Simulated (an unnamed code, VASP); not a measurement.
One calculation of CdTe, two programs

```
Cd Te
1.0
    -0.07937    3.27990    3.27990
     3.27990   -0.07937    3.27990
     3.20053    3.20053    0.00000
Cd Te
1 1
Direct
  0.99523 0.99523 0.00477
  0.25477 0.25477 0.24523
```

Change from the starting cell: shear_xy strain -4.8%.

Alike in both runs: task single point; functional r2SCAN; k mesh 6 × 6 × 6; no spin polarisation.

|  | VASP | unnamed code |
| --- | --- | --- |
| version | VASP 6.6.1 | unnamed code |
| potentials or method | VASP PAW PBE potentials, release 64 (Cd, Te) | plane waves, PAW |
| plane-wave cutoff (eV) | 520 | 500 |
| occupations | gaussian, width 0.01 eV | fixed |
| valence electrons in the cell | 18 | 36 |

|  | VASP | unnamed code | unnamed code less VASP |
| --- | --- | --- | --- |
| gap on the k mesh at the Fermi level (eV) | 1.01 | 1.02 | +0.009 |
| pressure (GPa) | 0.1 | 0.0 | -0.11 |
| traceless stress, the component that is largest in VASP (GPa) | 0.97 | 0.97 | -0.006 |

VASP's potentials were made for PBE, not for r2SCAN. VASP's potentials hold 18 valence electrons a cell and the unnamed code's 36, so a difference there can come from the potentials and not from the codes.

Spin-orbit coupling is off throughout.

Time and hardware:

|  | VASP | unnamed code |
| --- | --- | --- |
| wall time | not given | 2.5 s |
| run on | 1 core | 4 threads |
| processor | Intel Xeon 8259CL | Intel Xeon 6975P-C (Granite Rapids) |
| launch command | `mpirun -np 1 vasp_std > vasp.out` | `dft run input.yaml --threads 4 --pin off --max-ram 4608MiB --backend cpu --events-out ev --progress --plain --runs-dir out` |

Each run was timed once on a shared host, so it is rough. A run may also have computed things that aren't shown. The unnamed code was a development build.
